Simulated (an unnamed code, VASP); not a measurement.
**Two plane-wave programs on Cu5Ni**

```
Cu Ni
1.0
     2.56500    0.00000    0.00000
    -1.28250    2.22135    0.00000
     0.00000    0.00000   12.35083
Cu Ni
5 1
Direct
  0.33333 0.66667 0.83571
  0.66667 0.33333 0.66707
  0.00000 0.00000 0.50000
  0.33333 0.66667 0.33293
  0.66667 0.33333 0.16429
  0.00000 0.00000 0.00000
```

Alike in both runs: task relaxation of cell and atoms; functional PBE; k mesh 18 × 18 × 4; occupations gaussian, width 0.1 eV; no spin polarisation.

```csv
,VASP,unnamed code
version,VASP 6.6.1,unnamed code
potentials or method,"VASP PAW PBE potentials, release 64 (Cu, Ni)","scalar-relativistic, plane waves, PAW"
plane-wave cutoff (eV),600,420
valence electrons in the cell,65,113
```

|  | VASP | unnamed code | unnamed code less VASP |
| --- | --- | --- | --- |
| gap on the k mesh at the Fermi level, each at its own relaxed structure (eV) | none | none | - |
| relaxed volume (Å³/atom) | 11.77 | 11.72 | -0.044 |
| relaxed length of the cell vector where the two differ most in proportion (Å) | 2.554 | 2.550 | -0.0042 |

A gap of «none» marks a metal or a gap that the smearing closes. VASP's potentials hold 65 valence electrons a cell and the unnamed code's 113, so a difference there can come from the potentials and not from the codes.

Run times:

- unnamed code: 8.6 min of wall time on 1 thread of an Intel Xeon at 2.5 GHz (Skylake/Cascade Lake), started by `dft run input.yaml --threads 1 --pin off --max-ram 2560MiB --backend cpu --events-out ev --progress --plain --runs-dir out`.

Each run was timed once on a host shared with other jobs, which can slow it. The unnamed code's time covers its whole relaxation, of 6 steps. The unnamed code was a development build. These times show the scale of the cost.
